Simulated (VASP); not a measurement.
Write the native input for VASP 6.6.1 that does the following.

- Task: single point
- Functional: PBEsol
- Potentials or basis: VASP PAW PBE potentials, release 64 (Zr_sv, H)
- Cutoff: 520 eV
- k mesh: 4 × 3 × 4
- Occupations: gaussian, width 0.1 eV
- Spin: no spin polarisation
- Dipole correction: no
- Further INCAR settings: ALGO = Normal; EDIFF = 1e-06; NBANDS = 84

The structure of Zr12H (a cell with a defect) lies in POSCAR:

```
Zr12H
1.0
    6.4600000000      0.0000000000      0.0000000000
   -4.8450000000      8.3917860000      0.0000000000
    0.0000000000      0.0000000000      5.1453900000
Zr H
12 1
Direct
    0.0058186697     -0.0006892454      0.0000781282
    0.1723713668      0.2256600681      0.4992412626
    0.0026942654      0.3287931794     -0.0012659876
    0.1493196901      0.5499211968      0.5032427085
   -0.0019060091      0.6618464770      0.0005573922
    0.1636734009      0.8873878576      0.4998208105
    0.5009026589     -0.0005943908     -0.0001665569
    0.6617366759      0.2214148454      0.4989769483
    0.5066943343      0.3316423941     -0.0006399904
    0.6648522519      0.5515955721      0.5033647595
    0.4995213318      0.6665046034      0.0047325859
    0.6768487729      0.9043009438      0.5037979628
    0.4980573247      0.6720229758      0.4715809686
```

These files were run (other wordings do the same):

INCAR

```
SYSTEM = Zr12H
PREC = Accurate ; ENCUT = 520
EDIFF = 1E-6 ; ISMEAR = 0
SIGMA = 0.1 ; LREAL = .FALSE.
LASPH = .TRUE. ; NELM = 80
ALGO = Normal ; ISIF = 2
LWAVE = .FALSE. ; LCHARG = .FALSE.
GGA = PS ; NBANDS = 84
```

KPOINTS

```
Automatic mesh
0
G
  4 3 4
  0 0 0
```

Potentials or basis: VASP PAW PBE potentials, release 64 (Zr_sv, H).

The run is started by

```console
$ cat potpaw_PBE.64/Zr_sv/POTCAR potpaw_PBE.64/H/POTCAR > POTCAR
$ mpirun -np 1 vasp_std > vasp.out
```

It gave:

```yaml
Pressure: -1.7 GPa
Largest_force: 0.296 eV/Å
Band_gap_on_the_k_mesh: zero (an odd number of electrons rules out a gap without spin polarisation)
```

Caveat: the PAW data sets were made with another functional, which shifts forces and pressure a little.

Wall time 25 min on 1 thread of Oxide Virtual Turin-like Processor, with other jobs on the host, peak memory 0.57 GiB.
